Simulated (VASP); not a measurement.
# W (Fm-3m) in VASP: settings compared

The runs below take W through single point, with HF, RPBE+D3(BJ)+U, r2SCAN+D3(BJ)+U.

All numbers are computed with VASP 6.6.1; they aren't measurements. Logs are shortened: lines on timing, memory, paths and dates and some standing lists are left out, and cuts for length are marked.

### 1 The cell of the first run

Symmetry: Fm-3m, No. 225, cubic system. The conventional cell has a = 4.060 Å, b = 4.060 Å, c = 4.060 Å, α = 90.00°, β = 90.00°, γ = 90.00°. W (site symmetry m-3m) has 12 W at 2.87 Å within 3.8 Å.

This isn't the form of W at room conditions, which is bcc.

### 2 Single point, HF

Input file POSCAR:

```
W
1.0
    0.0000000000      2.0300000000      2.0300000000
    2.0300000000      0.0000000000      2.0300000000
    2.0300000000      2.0300000000      0.0000000000
W
1
Direct
    0.0000000000      0.0000000000      0.0000000000
```

Input file INCAR.step1:

```
SYSTEM = W
  PREC = Accurate
  ENCUT = 450
  EDIFF = 1E-5
  ISMEAR = -1
  SIGMA = 0.05
  LREAL = .FALSE.
  LASPH = .TRUE.
  NELM = 120
  ALGO = Normal
  ISIF = 2
  LWAVE = .TRUE.
  LCHARG = .FALSE.
  GGA = PE
  NBANDS = 13
  GGA_COMPAT = .FALSE.
  KPAR = 8
```

Input file INCAR.step2:

```
SYSTEM = W
  PREC = Accurate
  ENCUT = 450
  EDIFF = 1E-6
  ISMEAR = -1
  SIGMA = 0.05
  LREAL = .FALSE.
  LASPH = .TRUE.
  NELM = 120
  ALGO = Normal
  ISIF = 2
  LWAVE = .FALSE.
  LCHARG = .FALSE.
  GGA = PE
  LHFCALC = .TRUE.
  AEXX = 1.0
  ALDAC = 0.0
  AGGAC = 0.0
  PRECFOCK = Normal
  ISTART = 1
  NBANDS = 13
  GGA_COMPAT = .FALSE.
  KPAR = 8
```

Input file KPOINTS:

```
Automatic mesh
0
G
  6 6 6
  0 0 0
```

Potentials or basis: VASP PAW PBE potentials, release 64 (W_sv).

Started as:

```sh
$ cat potpaw_PBE.64/W_sv/POTCAR > POTCAR
$ cp INCAR.step1 INCAR
$ mpirun -np 8 vasp_std > vasp.out
$ cp INCAR.step2 INCAR
$ mpirun -np 8 vasp_std > vasp.out
```

OUTCAR:

```text
SYSTEM = W
   PREC = Accurate
   ENCUT = 450
   EDIFF = 1E-6
   ISMEAR = -1
   LREAL = .FALSE.
   LASPH = .TRUE.
   NELM = 120
   ISIF = 2
   GGA = PE
   LHFCALC = .TRUE.
   AEXX = 1.0
   PRECFOCK = Normal
   ISTART = 1

 ion  position               nearest neighbor table
   1  0.000  0.000  0.000-

  LATTYP: Found a face centered cubic cell.
 ALAT       =     4.0600000000

  Lattice vectors:

 A1 = (   0.0000000000,   2.0300000000,   2.0300000000)
 A2 = (   2.0300000000,   0.0000000000,   2.0300000000)
 A3 = (   2.0300000000,   2.0300000000,   0.0000000000)

Analysis of symmetry for initial positions (statically):
=====================================================================
 Subroutine PRICEL returns:
 Original cell was already a primitive cell.

 Routine SETGRP: Setting up the symmetry group for a
 face centered cubic supercell.

 Subroutine GETGRP returns: Found 48 space group operations
 (whereof 48 operations were pure point group operations)
 out of a pool of 48 trial point group operations.

The static configuration has the point symmetry O_h .

Analysis of symmetry for dynamics (positions and initial velocities):
=====================================================================
 Subroutine PRICEL returns:
 Original cell was already a primitive cell.

 Routine SETGRP: Setting up the symmetry group for a
 face centered cubic supercell.

 Subroutine GETGRP returns: Found 48 space group operations
 (whereof 48 operations were pure point group operations)
 out of a pool of 48 trial point group operations.

The dynamic configuration has the point symmetry O_h .

 Subroutine INISYM returns: Found 48 space group operations
 (whereof 48 operations are pure point group operations),
 and found     1 'primitive' translations

----------------------------------------------------------------------------------------

                                     Primitive cell

  volume of cell :      16.7309

  direct lattice vectors                    reciprocal lattice vectors
     0.000000000  2.030000000  2.030000000    -0.246305419  0.246305419  0.246305419
     2.030000000  0.000000000  2.030000000     0.246305419 -0.246305419  0.246305419
     2.030000000  2.030000000  0.000000000     0.246305419  0.246305419 -0.246305419

  length of vectors
     2.870853532  2.870853532  2.870853532     0.426613499  0.426613499  0.426613499

  position of ions in fractional coordinates (direct lattice)
     0.000000000  0.000000000  0.000000000

  ion indices of the primitive-cell ions
   primitive index   ion index
                 1           1

----------------------------------------------------------------------------------------

 KPOINTS: Automatic mesh

Automatic generation of k-mesh.
 Grid dimensions read from file:
 generate k-points for:    6    6    6

 Generating k-lattice:

  Cartesian coordinates                     Fractional coordinates (reciprocal lattice)
    -0.041050903  0.041050903  0.041050903     0.166666667  0.000000000  0.000000000
     0.041050903 -0.041050903  0.041050903     0.000000000  0.166666667  0.000000000
     0.041050903  0.041050903 -0.041050903     0.000000000  0.000000000  0.166666667

  Length of vectors
     0.071102250  0.071102250  0.071102250

  Shift w.r.t. Gamma in fractional coordinates (k-lattice)
     0.000000000  0.000000000  0.000000000

 Subroutine IBZKPT returns following result:
 ===========================================

 Found     16 irreducible k-points:

 Following reciprocal coordinates:
            Coordinates               Weight
  0.000000  0.000000  0.000000      1.000000
  0.166667  0.000000  0.000000      8.000000
  0.333333  0.000000  0.000000      8.000000
  0.500000  0.000000  0.000000      4.000000
  0.166667  0.166667  0.000000      6.000000
  0.333333  0.166667  0.000000     24.000000
[... 8 lines left out ...]
 -0.333333  0.333333  0.166667     24.000000
 -0.333333  0.500000  0.166667     12.000000
   k-points           NKPTS =     16   k-points in BZ     NKDIM =    216   number of bands    NBANDS=     13
   number of dos      NEDOS =    301   number of ions     NIONS =      1
   total plane-waves  NPLWV =   8000
   dimension x,y,z NGX =    20 NGY =   20 NGZ =   20
   dimension x,y,z NGXF=    40 NGYF=   40 NGZF=   40
   ions per type =               1
   NGX,Y,Z   is equivalent  to a cutoff of  11.58, 11.58, 11.58 a.u.
   NGXF,Y,Z  is equivalent  to a cutoff of  23.16, 23.16, 23.16 a.u.
 SYSTEM =  W
   PREC   = accura    normal or accurate (medium, high low for compatibility)
   ISTART =      1    job   : 0-new  1-cont  2-samecut
   ICHARG =      0    charge: 1-file 2-atom 10-const
   ISPIN  =      1    spin polarized calculation?
   LNONCOLLINEAR =      F non collinear calculations
   LSORBIT =      F    spin-orbit coupling
   LASPH  =      T    aspherical Exc in radial PAW
   ENCUT  =  450.0 eV  33.07 Ry    5.75 a.u.   4.97  4.97  4.97*2*pi/ulx,y,z
   NELM   =    120;   NELMIN=  2; NELMDL=  0     # of ELM steps
   EDIFF  = 0.1E-05   stopping-criterion for ELM
   LREAL  =      F    real-space projection
   EDIFFG = 0.1E-04   stopping-criterion for IOM
   NSW    =      0    number of steps for IOM
   IBRION =     -1    ionic relax: 0-MD 1-quasi-New 2-CG
   NFREE  =      0    steps in history (QN), initial steepest desc. (CG)
   ISIF   =      2    stress and relaxation
   ISYM   =      3    0-nonsym 1-usesym 2-fastsym
   POTIM  = 0.5000    time-step for ionic-motion
   TEBEG  =    0.0;   TEEND  =   0.0 temperature during run
   PSTRESS=    0.0 pullay stress
   NELECT =      14.0000    total number of electrons
   NUPDOWN=      -1.0000    fix difference up-down
   EMIN   =  10.00;   EMAX   =-10.00  energy-range for DOS
   EFERMI =   0.00;   METHOD = LEGACY
   ISMEAR =    -1;   SIGMA  =   0.05  broadening in eV -4-tet -1-fermi 0-gaus
   EFERMI_NEDOS =   21; number of points for ismear=-14 and -15
   IALGO  =     38    algorithm
   IMIX   =      1    mixing-type and parameters
     AMIX     =   0.40;   BMIX     =  1.00
     AMIX_MAG =   1.60;   BMIX_MAG =  1.00
  volume/ion in A,a.u.               =      16.73       112.91
  Fermi-wavevector in a.u.,A,eV,Ry     =   1.542688  2.915258 32.380324  2.379887
  Thomas-Fermi vector in A             =   2.648457
   LORBIT       =      0    0 simple, 1 ext, 2 COOP (PROOUT), +10 PAW based schemes
   GGA     = PE    functional components
   LHFCALC =     T    Hartree Fock is set to
   PRECFOCK=normal    Normal, Fast or Accurate (Low or Medium for compatibility)
   ENCUT4O =  -1.0   cutoff for four orbital integrals eV
   NKREDX  =     1    reduce k-point grid by
   NKREDY  =     1    reduce k-point grid by
   NKREDZ  =     1    reduce k-point grid by
   AEXX    =    1.0000 exact exchange contribution
   HFSCREEN=    0.0000 screening length (either q_TF or 0.3 A-1)
   HFSCREENC=   0.0000 screening length for correlation (either q_TF or 0.3 A-1)
   ENCUTFOCK=  -1.0 apply spherical cutoff to Coloumb kernel
   IVDW    =     0    specifies the selected vdW correction
   LEPSILON=     F    determine dielectric tensor
   LRPA    =     F    only Hartree local field effects (RPA)
 non-spin polarized calculation
  energy-cutoff  :      450.00
  volume of cell :       16.73
 maximum number of plane-waves:       375
  NGX = 16; NGY = 16; NGZ = 16

 number of electron      14.0000005 magnetization

 Free energy of the ion-electron system (eV)
  ---------------------------------------------------
  ext. energy  EPLUGINS =         0.00000000
  ---------------------------------------------------
  free energy    TOTEN  =       -22.28756307 eV

  energy without entropy =      -22.28499584  energy(sigma->0) =      -22.28627946

 E-fermi :  11.1154     XC(G=0):   0.0000

 val. band max:       11.1153914577   @ k =   0.3333   0.0000   0.0000
 cond. band min:      13.0809809266   @ k =   0.3333   0.0000   0.0000
 fundamental gap:      1.9655894689
 Fermi energy:        11.1153914921

 k-point     1 :       0.0000    0.0000    0.0000
  band No.  band energies     occupation
      1     -80.6284      2.00000
      2     -38.1457      2.00000
      3     -38.0865      2.00000
      4     -38.0271      2.00000
      5      -4.5349      2.00000
      6       8.8122      2.00000
      7       8.9771      2.00000
      8       9.1247      2.00000
      9      18.4522      0.00000
     10      18.6332      0.00000
     11      28.3737      0.00000
     12      35.3676      0.00000
     13      35.4537      0.00000

 k-point     2 :       0.1667    0.0000    0.0000
  band No.  band energies     occupation
      1     -80.5838      2.00000
      2     -38.5726      2.00000
      3     -38.1672      2.00000
      4     -38.1041      2.00000
      5      -2.9324      2.00000
      6       7.5150      2.00000
      7       9.9003      2.00000
      8      10.2684      2.00000
      9      17.8193      0.00000
     10      17.9819      0.00000
     11      30.6225      0.00000
     12      32.3439      0.00000
     13      37.9256      0.00000

 k-point     3 :       0.3333    0.0000    0.0000
  band No.  band energies     occupation
      1     -80.4933      2.00000
      2     -39.4597      2.00000
      3     -38.2650      2.00000
      4     -38.2002      2.00000
      5      -0.1399      2.00000
      6       6.6544      2.00000
      7      11.1154      1.00000
      8      13.0810      0.00000
      9      19.0718      0.00000
     10      19.0909      0.00000
     11      27.7995      0.00000
     12      32.4737      0.00000
     13      39.8526      0.00000
[... 177 lines left out ...]
 k-point    15 :      -0.3333    0.3333    0.1667
  band No.  band energies     occupation
      1     -80.4029      2.00000
      2     -39.4403      2.00000
      3     -38.9752      2.00000
      4     -38.5247      2.00000
      5       3.9073      2.00000
      6       4.7956      2.00000
      7       6.2320      2.00000
      8      16.1701      0.00000
      9      19.8353      0.00000
     10      25.1754      0.00000
     11      25.4275      0.00000
     12      32.0963      0.00000
     13      33.4237      0.00000

 k-point    16 :      -0.3333    0.5000    0.1667
  band No.  band energies     occupation
      1     -80.3887      2.00000
      2     -39.4705      2.00000
      3     -38.9223      2.00000
      4     -38.6788      2.00000
      5       3.1341      2.00000
      6       3.4712      2.00000
      7       7.8664      2.00000
      8      17.6607      0.00000
      9      21.3247      0.00000
     10      24.9629      0.00000
     11      27.1921      0.00000
     12      27.7432      0.00000
     13      32.5745      0.00000

------------------------ aborting loop because EDIFF is reached ----------------------------------------

  FORCE on cell =-STRESS in cart. coord.  units (eV):
  Direction    XX          YY          ZZ          XY          YZ          ZX
  --------------------------------------------------------------------------------------
  -------------------------------------------------------------------------------------
  Total       -0.3950207     -0.3950207     -0.3950207      0.0000000      0.0000000     -0.0000000
  in kB      -37.8279091    -37.8279091    -37.8279091      0.0000000      0.0000000     -0.0000000
  external PRESSURE =     -37.8279091 kB  Pullay stress =       0.0000000 kB

 VOLUME and BASIS-vectors are now :
 -----------------------------------------------------------------------------
  energy-cutoff  :      450.00
  volume of cell :       16.73
      direct lattice vectors                 reciprocal lattice vectors
     0.000000000  2.030000000  2.030000000    -0.246305419  0.246305419  0.246305419
     2.030000000  0.000000000  2.030000000     0.246305419 -0.246305419  0.246305419
     2.030000000  2.030000000  0.000000000     0.246305419  0.246305419 -0.246305419

 POSITION                                       TOTAL-FORCE (eV/Angst)
 -----------------------------------------------------------------------------------
      0.00000      0.00000      0.00000         0.000000     -0.000000      0.000000
 -----------------------------------------------------------------------------------
    total drift:                               -0.000000     -0.000000     -0.000000

  FREE ENERGIE OF THE ION-ELECTRON SYSTEM (eV)
  ---------------------------------------------------
  free  energy   TOTEN  =       -22.2875630669 eV

  energy  without entropy=      -22.2849958445  energy(sigma->0) =      -22.28627946
```

Wall time 6.5 min (8 MPI ranks of Intel Xeon Platinum 8375C at 2.90GHz (Ice Lake), shared host); peak memory 0.13 GiB.

Results:

| Property | Result |
| --- | --- |
| Free energy | -22.2876 eV |
| Pressure | -3.8 GPa |
| Band gap on the k mesh | zero (bands 7 and 8 overlap by 5.21 eV) |

Caveat: the k points lie up to 0.45 Å⁻¹ apart, too coarse for converged energies and pressures of a metal; the PAW data sets were made with another functional, which shifts forces and pressure a little; spin-orbit coupling is left out, which moves the levels of the heavy elements.

### 3 Single point, RPBE+D3(BJ)+U

Input file INCAR:

```
PREC     = Accurate       # precision mode
ENCUT    = 500            # plane-wave cutoff, eV
EDIFF    = 1E-6           # SCF threshold, eV
ISMEAR   = -1             # smearing method
SIGMA    = 0.1            # smearing width, eV
LREAL    = F              # projectors in reciprocal space
LASPH    = T              # aspherical terms in the spheres
NELM     = 200            # most SCF steps
ALGO     = Normal         # electronic algorithm
ISIF     = 2              # what is computed and relaxed
LWAVE    = F              # write WAVECAR
LCHARG   = F              # write CHGCAR
LMAXMIX  = 4              # l up to which the mixer works
LDAU     = T              # DFT+U
LDAUTYPE = 2            
LDAUL    = 2              # shell
LDAUU    = 5              # U, eV
LDAUJ    = 0            
LDAUPRINT= 1            
GGA      = RP             # functional
IVDW     = 12             # dispersion correction
NBANDS   = 13             # bands
GGA_COMPAT= F
```

Input file KPOINTS:

```
Automatic mesh
0
Gamma
  11 11 11
```

POSCAR is that of step 2.

Potentials or basis: VASP PAW PBE potentials, release 64 (W_sv).

Started as:

```sh
$ cat potpaw_PBE.64/W_sv/POTCAR > POTCAR
$ mpirun -np 1 vasp_std > vasp.out
```

It took 9.3 s on 1 thread of Intel Xeon 8259CL, shared host; peak memory 0.15 GiB.

Results (log left out):

| Property | Result |
| --- | --- |
| Free energy | -11.0558 eV |
| Pressure | -31.7 GPa |
| Band gap on the k mesh | zero (bands 7 and 8 overlap by 2.60 eV) |
| Dispersion energy per atom | -4.538 eV |

Levels at points of the mesh, in eV from the Fermi level:
```csv
k point,band 3,band 4,band 5,band 6,band 7,band 8,band 9,band 10,band 11,band 12
"(0.00, 0.00, 0.00)",-38.19,-38.19,-9.47,-0.62,-0.62,-0.62,2.98,2.98,12.17,17.31
```

Eigenvalues of the final occupation matrices:
```tsv
site	spin	trace	eigenvalues
site 1 d	1	1.59	0.25 0.25 0.36 0.36 0.36
site 1 d	2	1.59	0.25 0.25 0.36 0.36 0.36
```

Caveat: the cell stands under tension; the dispersion term is far too large for a dense solid, which distorts pressure and volume; the PAW data sets were made with another functional, which shifts forces and pressure a little; spin-orbit coupling is left out, which moves the levels of the heavy elements; U without spin polarisation on a metal has little footing; the U is typed as a test and isn't derived for this compound.

### 4 Single point, r2SCAN+D3(BJ)+U (20.91 Å³/atom)

This run uses another cell than the first one, of 20.91 Å³/atom.

Input file POSCAR:

```
W
1.0
    0.0000000000      2.1867512100      2.1867512100
    2.1867512100      0.0000000000      2.1867512100
    2.1867512100      2.1867512100      0.0000000000
W
1
Direct
    0.0000000000      0.0000000000      0.0000000000
```

Input file INCAR.step1:

```
  PREC = Accurate
  ENCUT = 550
  ISMEAR = 0
  SIGMA = 0.1
  LREAL = False
  LASPH = True
  NELM = 200
  LMAXMIX = 4
  LDAU = True
  LDAUTYPE = 2
  LDAUL = 2
  LDAUU = 4.5
  LDAUJ = 0
  NBANDS = 13
  GGA = PE
  ALGO = Normal
  EDIFF = 1E-5
  LWAVE = True
  LCHARG = False
  GGA_COMPAT = False
```

Input file INCAR.step2:

```
  PREC = Accurate
  ENCUT = 550
  EDIFF = 1E-6
  ISMEAR = 0
  SIGMA = 0.1
  LREAL = False
  LASPH = True
  NELM = 200
  ALGO = Normal
  ISIF = 2
  LWAVE = False
  LCHARG = False
  LMAXMIX = 4
  LDAU = True
  LDAUTYPE = 2
  LDAUL = 2
  LDAUU = 4.5
  LDAUJ = 0
  LDAUPRINT = 1
  METAGGA = R2SCAN
  LMIXTAU = True
  IVDW = 12
  VDW_S6 = 1.0
  VDW_S8 = 0.78981345
  VDW_A1 = 0.49484001
  VDW_A2 = 5.73083694
  NBANDS = 13
  ISTART = 1
  GGA_COMPAT = False
```

Input file KPOINTS:

```
regular mesh
0
Gamma
  11 11 11
```

Started as:

```sh
$ cat potpaw_PBE.64/W_sv/POTCAR > POTCAR
$ cp INCAR.step1 INCAR
$ mpirun -np 1 vasp_std > vasp.out
$ cp INCAR.step2 INCAR
$ mpirun -np 1 vasp_std > vasp.out
```

Wall time 31 s (1 thread of Intel Xeon 8259CL, shared host); peak memory 0.16 GiB.

Results (log left out):

- Free energy: -45.5850 eV
- Pressure: -41.4 GPa
- Band gap on the k mesh: zero (bands 7 and 8 overlap by 1.64 eV)
- Dispersion energy per atom: -0.247 eV

Levels at points of the mesh, in eV from the Fermi level:
| k point | band 3 | band 4 | band 5 | band 6 | band 7 | band 8 | band 9 | band 10 | band 11 | band 12 |
| --- | --- | --- | --- | --- | --- | --- | --- | --- | --- | --- |
| (0.00, 0.00, 0.00) | -40.15 | -40.15 | -8.77 | -0.53 | -0.53 | -0.53 | 2.48 | 2.48 | 12.42 | 16.91 |

Eigenvalues of the final occupation matrices:
```
    site  spin  trace               eigenvalues
site 1 d     1   1.46  0.22 0.22 0.34 0.34 0.34
site 1 d     2   1.46  0.22 0.22 0.34 0.34 0.34
```

Caveat: the cell stands under tension; the PAW data sets were made with another functional, which shifts forces and pressure a little; spin-orbit coupling is left out, which moves the levels of the heavy elements; U without spin polarisation on a metal has little footing; the U is typed as a test and isn't derived for this compound.

### 5 The runs side by side

```csv
level,U,cell,k mesh,cutoff (eV),smearing,grid for exact exchange (PRECFOCK),second try,share of exact exchange,gap on the mesh (eV),pressure (GPa)
HF,-,"a = 2.871 Å, angles 60.0°, 1 atom",6 × 6 × 6,450,fermi-dirac 0.05 eV,Normal,timeout,1,none,-3.8
RPBE+D3(BJ)+U,W d U = 5.0 eV,"a = 2.871 Å, angles 60.0°, 1 atom",11 × 11 × 11,500,fermi-dirac 0.1 eV,-,-,-,none,-31.7
r2SCAN+D3(BJ)+U,W d U = 4.5 eV,"a = 3.093 Å, angles 60.0°, 1 atom",11 × 11 × 11,550,gaussian 0.1 eV,-,-,-,none,-41.4
```

Alike in all rows: task single point; potentials or basis VASP PAW PBE potentials, release 64 (W_sv); no spin polarisation.

Caveats: some runs use coarse meshes; the PAW data sets were made with another functional, which shifts forces and pressure a little; spin-orbit coupling is left out, which moves the levels of the heavy elements; the cell stands under tension (at least some runs); U without spin polarisation on a metal has little footing (at least some runs); the U is typed as a test and isn't derived for this compound (at least some runs); the dispersion term is far too large for a dense solid, which distorts pressure and volume (at least some runs).

Total energies depend on the potentials used, so only differences within one code and one set of settings carry meaning.

The gap in the log of VASP goes by the Fermi energy; the results here count the filled bands.